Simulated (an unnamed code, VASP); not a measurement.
## Sn2As2Se: VASP beside the unnamed code

File INCAR:

```
PREC = Accurate
ENCUT = 600
EDIFF = 1E-7
ISMEAR = 0
SIGMA = 0.1
LREAL = F
LASPH = T
NELM = 100
ALGO = Normal
ISIF = 3
LWAVE = F
LCHARG = F
GGA = PE
IBRION = 2
NSW = 90
EDIFFG = -0.04
```

KPOINTS

```
Automatic mesh
0
Gamma
  6 6 4
```

POSCAR

```
Sn2As2Se
1.0
    4.2920008800      0.0000000000      0.0000000000
   -2.1460004400      3.7169817900      0.0000000000
    0.0000000000      0.0000000000      5.1909724300
Sn As Se
2 2 1
Direct
    0.3333333300      0.6666666700      0.5000000000
    0.6666666700      0.3333333300      0.5000000000
    0.3333333300      0.6666666700      0.0000000000
    0.6666666700      0.3333333300      0.0000000000
    0.0000000000      0.0000000000      0.5000000000
```

Input for the unnamed code:

```yaml
crystal:
  lattice:
    - [4.29200088, 0.0, 0.0]
    - [-2.14600044, 3.71698179, 0.0]
    - [0.0, 0.0, 5.19097243]
  atoms:
    - { symbol: Sn, position: [0.33333333, 0.66666667, 0.5] }
    - { symbol: Sn, position: [0.66666667, 0.33333333, 0.5] }
    - { symbol: As, position: [0.33333333, 0.66666667, 0.0] }
    - { symbol: As, position: [0.66666667, 0.33333333, 0.0] }
    - { symbol: Se, position: [0.0, 0.0, 0.5] }
basis:
  ecutwfc: 420
kpoints:
  mp_grid: { grid: [6, 6, 4] }
hamiltonian:
  xc: pbe
scf:
  occupations: { method: gaussian, width: 0.1 }
  lower_state_search: "off"
output:
  forces: true
  stress: true
  eigenvalues: true
relax:
  adjacent_minimum: "off"
  f_tol: 0.04
  max_steps: 70
  cell: { stress_tol: 0.4 }
```

Alike in both runs: task relaxation of cell and atoms; functional PBE; k mesh 6 × 6 × 4; occupations gaussian, width 0.1 eV; no spin polarisation.

|  | VASP | unnamed code |
| --- | --- | --- |
| version | VASP 6.6.1 | unnamed code |
| potentials or method | VASP PAW PBE potentials, release 64 (Sn_d, As, Se) | scalar-relativistic, plane waves, PAW |
| plane-wave cutoff (eV) | 600 | 420 |
| valence electrons in the cell | 44 | 74 |

```tsv
	VASP	unnamed code	unnamed code less VASP
gap on the k mesh at the Fermi level, each at its own relaxed structure (eV)	none	none	-
relaxed volume (Å³/atom)	26.99	27.02	+0.039
relaxed length of the cell vector where the two differ most in proportion (Å)	5.166	5.170	+0.0042
```

A gap of «none» marks a metal or a gap that the smearing closes. VASP's potentials hold 44 valence electrons a cell and the unnamed code's 74, so a difference there can come from the potentials and not from the codes.

Noted on VASP's run: the volume moved by over 15 %.

Cost of the runs:

- unnamed code: 66 s of wall time on 1 thread of an Arm Neoverse V1, started by `dft run input.yaml --threads 1 --pin off --max-ram 2560MiB --backend cpu --events-out ev --progress --plain --runs-dir out`.

Each run was timed once on a host shared with other jobs, which can slow it. The unnamed code's time covers its whole relaxation, of 10 steps. The unnamed code was a development build.
